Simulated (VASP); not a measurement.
A run of VASP 6.6.1 is set up as follows.

Contents of POSCAR:

```
Si
1.0
    0.0000000000      2.9327076000      2.7154700000
    2.9327076000      0.0000000000      2.7154700000
    2.9327076000      2.9327076000      0.0000000000
Si
2
Direct
    0.5000000000      0.5000000000      0.5000000000
    0.7500000000      0.7500000000      0.7500000000
```

File INCAR.step1:

```
  PREC = Accurate
  ENCUT = 550
  ISMEAR = 0
  SIGMA = 0.05
  LREAL = False
  LASPH = True
  NELM = 120
  NBANDS = 11
  GGA = PE
  ALGO = Normal
  EDIFF = 1E-5
  LWAVE = True
  LCHARG = False
  GGA_COMPAT = False
```

The input INCAR.step2:

```
  PREC = Accurate
  ENCUT = 550
  EDIFF = 1E-6
  ISMEAR = 0
  SIGMA = 0.05
  LREAL = False
  LASPH = True
  NELM = 120
  ALGO = Normal
  ISIF = 2
  LWAVE = False
  LCHARG = False
  METAGGA = R2SCAN
  LMIXTAU = True
  NBANDS = 11
  ISTART = 1
  GGA_COMPAT = False
```

The input KPOINTS:

```
regular mesh
0
Gamma
  10 10 10
```

Potentials or basis: VASP PAW PBE potentials, release 64 (Si).

The run is started by

```bash
$ cat potpaw_PBE.64/Si/POTCAR > POTCAR
$ cp INCAR.step1 INCAR
$ mpirun -np 1 vasp_std > vasp.out
$ cp INCAR.step2 INCAR
$ mpirun -np 1 vasp_std > vasp.out
```

Problem. What does it give for the pressure?

Solution. -10.6 GPa.

Problem. Estimate the band gap on the k mesh.

Solution. 0.22 eV (least direct gap 1.78 eV).

Stress tensor (GPa, compression positive):
```
-12.85   0.00   0.00
  0.00 -12.85   0.00
  0.00   0.00  -5.99
```

Caveat: the cell differs from its parent crystal (strain +0.080 along x and y, +0.000 along z); the stress differs along the axes, from -13 to -6 GPa; the PAW data sets were made with another functional, which shifts forces and pressure a little. A k mesh can miss the band edges.

Cost: the r2SCAN single point behind this (2 atoms in its input) took 76 s of wall time on one MPI rank of Intel Xeon 8481C. The host was shared, so the time is rough.
